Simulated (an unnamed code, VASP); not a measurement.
# Two plane-wave programs on NaCl

```
Na Cl
1.0
     0.00000    2.69059    2.85177
     2.69059    0.00000    2.85177
     2.69059    2.69059    0.00000
Na Cl
1 1
Direct
  0.00000 0.00000 0.00000
  0.50000 0.50000 0.50000
```

Change from the starting cell: epitaxial_xy strain -4.0%.

Alike in both runs: task single point; functional r2SCAN; k mesh 8 × 8 × 8; no spin polarisation.

|  | VASP | unnamed code |
| --- | --- | --- |
| version | VASP 6.6.1 | unnamed code |
| potentials or method | VASP PAW PBE potentials, release 64 (Na_pv, Cl) | plane waves, PAW |
| plane-wave cutoff (eV) | 520 | 500 |
| occupations | gaussian, width 0.01 eV | fixed |
| valence electrons in the cell | 14 | 16 |

The unnamed code gave:

| Item | Value |
| --- | --- |
| gap on the k mesh at the Fermi level (eV) | 6.24 |
| pressure (GPa) | 2.4 |
| traceless stress, the component that is largest in VASP (GPa) | -2.39 |

Problem. Estimate VASP's values.

Solution. gap on the k mesh at the Fermi level (eV): 6.27; pressure (GPa): 2.2; traceless stress, the component that is largest in VASP (GPa): -2.42.

VASP's potentials were made for PBE, not for r2SCAN. VASP's potentials hold 14 valence electrons a cell and the unnamed code's 16, so a difference there can come from the potentials and not from the codes.

Time and hardware:

- unnamed code: 2.3 s of wall time on 2 threads of an AMD EPYC 7R13 (Zen 3), started by `dft run input.yaml --threads 2 --pin off --max-ram 29491MiB --backend cpu --events-out ev --progress --plain --runs-dir out`.

Each time is that of a single run on a shared host, so it is rough. A run may also have computed things that aren't shown. The unnamed code was a development build. These times show the scale of the cost.
